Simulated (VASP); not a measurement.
Here is a VASP 6.6.1 calculation.

File INCAR:

```
SYSTEM = FePt
PREC = Accurate
ENCUT = 600
EDIFF = 1E-6
ISMEAR = 0
SIGMA = 0.1
LREAL = .FALSE.
LASPH = .TRUE.
NELM = 80
ALGO = Fast
ISIF = 3
LWAVE = .FALSE.
LCHARG = .FALSE.
GGA = PE
IBRION = 2
NSW = 100
EDIFFG = -0.01
```

The input KPOINTS:

```
regular mesh
0
G
  18 18 18
  0 0 0
```

File POSCAR:

```
FePt
1.0
    0.0000000000      2.6621261190      2.6621261190
    2.6621261190      0.0000000000      2.6621261190
    2.6621261190      2.6621261190      0.0000000000
Fe Pt
1 1
Direct
    0.0000000000      0.0000000000      0.0000000000
    0.2500000000      0.2500000000      0.2500000000
```

Potentials or basis: VASP PAW PBE potentials, release 64 (Fe, Pt).

Launch:

```console
$ cat potpaw_PBE.64/Fe/POTCAR potpaw_PBE.64/Pt/POTCAR > POTCAR
$ mpirun -np 1 vasp_std > vasp.out
```

Problem. Estimate the relaxed volume.

Solution. 18.77 Å³/atom.

Problem. Estimate the space group after relaxing (to 0.1 Å).

Solution. F-43m (No. 216).

Problem. Estimate the relaxed cell.

Solution. a = 3.758 Å, b = 3.758 Å, c = 3.758 Å, α = 60.00°, β = 60.00°, γ = 60.00°.

Step by step:
```csv
step,energy change (eV),largest force (eV/Å),pressure (GPa),volume (Å³)
1,0.0000,0.0000,-0.61,37.73
2,0.0001,0.0000,0.76,37.34
3,-0.0004,0.0000,-0.02,37.54
```

Caveat: spin-orbit coupling is left out, which moves the levels of the heavy elements; the run has no spin polarisation. Spin polarisation is off, so any magnetic state and its effect on volume and gap are missing.

Run time: the PBE cell relaxation behind this (2 atoms in its input) took 3.5 min of wall time on one MPI rank of AMD EPYC 7R13. The host was shared with other jobs, which can slow a run.
